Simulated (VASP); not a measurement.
**Si16B (a cell with a defect): single point with PBEsol**

System: Si16B (a cell with a defect).

```xyz
17
Lattice="0.0000 5.4300 5.4300 5.4300 0.0000 5.4300 5.4300 5.4300 0.0000" Properties=species:S:1:pos:R:3 pbc="T T T"
Si    0.0382    0.0054    0.0382
Si    1.3729    1.3667    1.3736
Si    2.7067    2.6993   -0.0119
Si    4.0686    4.0351    1.3204
Si    2.7047   -0.0113    2.7049
Si    4.0574    1.3431    4.0572
Si    5.4705    2.7552    2.7226
Si    6.8054    4.0873    4.0857
Si   -0.0122    2.6998    2.7074
Si    1.3208    4.0356    4.0688
Si    2.7310    5.4470    2.7307
Si    4.0845    6.7986    4.0846
Si    2.7220    2.7548    5.4702
Si    4.0849    4.0868    6.8056
Si    5.4151    5.4184    5.4159
Si    6.7483    6.7817    6.7484
B     6.1121    8.8220    6.1133
```

```yaml
Program: VASP 6.6.1
Task: single point
Functional: PBEsol
Potentials_or_basis: VASP PAW PBE potentials, release 64 (Si, B)
Cutoff: 520 eV
k_mesh: 2 × 2 × 2
Occupations: fermi-dirac, width 0.05 eV
Spin: collinear spin
Starting_moments: "[0.0, 0.0, 0.0, 0.0, 0.0, 0.0, 0.0, 0.0, 0.0, 0.0, 0.0, 0.0, 0.0, 0.0, 0.0, 0.0, 1.0] μB"
```

* Pressure: 0.8 GPa
* Largest force: 0.018 eV/Å
* Net moment: 0.00 μB per cell
* Valence electrons inside the program's atomic spheres: Si 1.67, 1.70 (each value once); B 1.67

Forces on the atoms (eV/Å):
```
Si   0.009  0.012  0.010
Si  -0.007  0.006 -0.006
Si  -0.007  0.004  0.002
Si  -0.008 -0.007 -0.004
Si   0.001  0.000  0.002
Si  -0.006 -0.006 -0.006
Si   0.007  0.003  0.006
Si  -0.005 -0.004  0.006
Si   0.003  0.004 -0.007
Si  -0.005 -0.008 -0.009
Si   0.005  0.004  0.006
Si   0.003  0.001  0.004
Si   0.007  0.004  0.008
Si   0.006 -0.005 -0.005
Si   0.002 -0.006  0.001
Si  -0.003 -0.002 -0.002
B   -0.003  0.000 -0.004
```

Stress tensor (GPa, compression positive):
```
0.81 0.89 0.89
0.89 0.81 0.89
0.89 0.89 0.81
```

Levels at points of the mesh, in eV from the Fermi level:
Spin up:
| k point | band 31 | band 32 | band 33 | band 34 | band 35 | band 36 |
| --- | --- | --- | --- | --- | --- | --- |
| (0.00, 0.00, 0.00) | -1.16 | -0.33 | -0.33 | -0.31 | 0.31 | 0.31 |
| (0.50, 0.00, 0.00) | -1.11 | -1.02 | -0.58 | 0.01 | 0.26 | 1.03 |
| (0.00, 0.50, 0.00) | -1.11 | -1.02 | -0.58 | 0.01 | 0.26 | 1.03 |
| (0.00, 0.00, 0.50) | -1.11 | -1.02 | -0.58 | 0.01 | 0.26 | 1.03 |
| (0.50, 0.50, 0.50) | -1.14 | -1.07 | -1.07 | 0.31 | 1.12 | 1.12 |
| (0.50, 0.50, 0.00) | -1.61 | -1.61 | -0.32 | -0.01 | 0.63 | 1.38 |
| (0.00, 0.50, 0.50) | -1.61 | -1.61 | -0.32 | -0.01 | 0.63 | 1.38 |
| (0.50, 0.00, 0.50) | -1.61 | -1.61 | -0.32 | -0.01 | 0.63 | 1.38 |
Spin down:
```
           k point  band 31  band 32  band 33  band 34  band 35  band 36
(0.00, 0.00, 0.00)    -1.16    -0.33    -0.33    -0.31     0.31     0.31
(0.50, 0.00, 0.00)    -1.11    -1.02    -0.58     0.01     0.26     1.03
(0.00, 0.50, 0.00)    -1.11    -1.02    -0.58     0.01     0.26     1.03
(0.00, 0.00, 0.50)    -1.11    -1.02    -0.58     0.01     0.26     1.03
(0.50, 0.50, 0.50)    -1.14    -1.07    -1.07     0.31     1.12     1.12
(0.50, 0.50, 0.00)    -1.61    -1.61    -0.32    -0.01     0.63     1.38
(0.00, 0.50, 0.50)    -1.61    -1.61    -0.32    -0.01     0.63     1.38
(0.50, 0.00, 0.50)    -1.61    -1.61    -0.32    -0.01     0.63     1.38
```

Run time: 8.5 min on 1 thread of Intel Xeon 8481C, on a shared host, peak memory 0.71 GiB.

Caveat: the k points lie up to 0.50 Å⁻¹ apart; the PAW data sets were made with another functional, which shifts forces and pressure a little.
